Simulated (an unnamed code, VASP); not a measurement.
# One calculation of SrCl2, two programs

File POSCAR:

```
SrCl2
1.0
    3.6025062976      3.6025062976      0.0000000000
   -3.6025062976      3.6025062976      0.0000000000
    0.0000000000      0.0000000000      7.2050125952
Sr Cl
2 4
Direct
    0.0000000000      0.0000000000      0.0000000000
    0.5000000000      0.5000000000      0.5000000000
    0.0000000000      0.5000000000      0.7500000000
    0.5000000000      0.0000000000      0.7500000000
    0.5000000000      0.0000000000      0.2500000000
    0.0000000000      0.5000000000      0.2500000000
```

INCAR.step1

```
PREC = Accurate ; ENCUT = 520
ISMEAR = 0 ; SIGMA = 0.02
LREAL = False ; LASPH = True
NELM = 60 ; NBANDS = 33
GGA = PE ; ALGO = Normal
EDIFF = 1E-4 ; LWAVE = True
LCHARG = False
```

The input INCAR.step2:

```
PREC = Accurate ; ENCUT = 520
EDIFF = 1E-6 ; ISMEAR = 0
SIGMA = 0.02 ; LREAL = False
LASPH = True ; NELM = 60
ALGO = Normal ; ISIF = 2
LWAVE = False ; LCHARG = False
METAGGA = R2SCAN ; LMIXTAU = True
NBANDS = 33 ; ISTART = 1
```

File KPOINTS:

```
Automatic mesh
0
Gamma
  6 6 4
```

Input for the unnamed code:

```yaml
crystal:
  lattice:
    - [3.6025062976, 3.6025062976, 0.0]
    - [-3.6025062976, 3.6025062976, 0.0]
    - [0.0, 0.0, 7.2050125952]
  atoms:
    - { symbol: Sr, position: [0.0, 0.0, 0.0] }
    - { symbol: Sr, position: [0.5, 0.5, 0.5] }
    - { symbol: Cl, position: [0.0, 0.5, 0.75] }
    - { symbol: Cl, position: [0.5, 0.0, 0.75] }
    - { symbol: Cl, position: [0.5, 0.0, 0.25] }
    - { symbol: Cl, position: [0.0, 0.5, 0.25] }
basis:
  ecutwfc: 500
kpoints:
  mp_grid: { grid: [6, 6, 4] }
hamiltonian:
  xc: r2scan
scf:
  occupations: { method: gaussian, width: 0.02 }
output:
  forces: true
  stress: true
  eigenvalues: true
```

Change from the starting cell: equal strain along all axes, cell held, atoms relaxed: +3.0 %.

Alike in both runs: task single point; functional r2SCAN; k mesh 6 × 6 × 4; occupations gaussian, width 0.02 eV; no spin polarisation.

|  | VASP | unnamed code |
| --- | --- | --- |
| version | VASP 6.6.1 | unnamed code |
| potentials or method | VASP PAW PBE potentials, release 64 (Sr_sv, Cl) | scalar-relativistic, plane waves, PAW |
| plane-wave cutoff (eV) | 520 | 500 |
| valence electrons in the cell | 48 | 48 |

```csv
,VASP,unnamed code,unnamed code less VASP
gap on the k mesh at the Fermi level (eV),5.61,5.61,-0.002
least direct gap on the mesh (eV),5.61,5.61,-0.002
pressure (GPa),-2.7,-2.7,-0.02
```

VASP's potentials were made for PBE, not for r2SCAN.

Cost of the runs:

- unnamed code: 17 s of wall time on 1 thread of an Arm Neoverse V2, started by `dft run input.yaml --threads 1 --pin off --max-ram 2560MiB --backend cpu --events-out ev --progress --plain --runs-dir out`.

Each run was timed once on a shared host, so it is rough. A time includes anything else that the run computed. The unnamed code was a development build. These times show the scale of the cost.
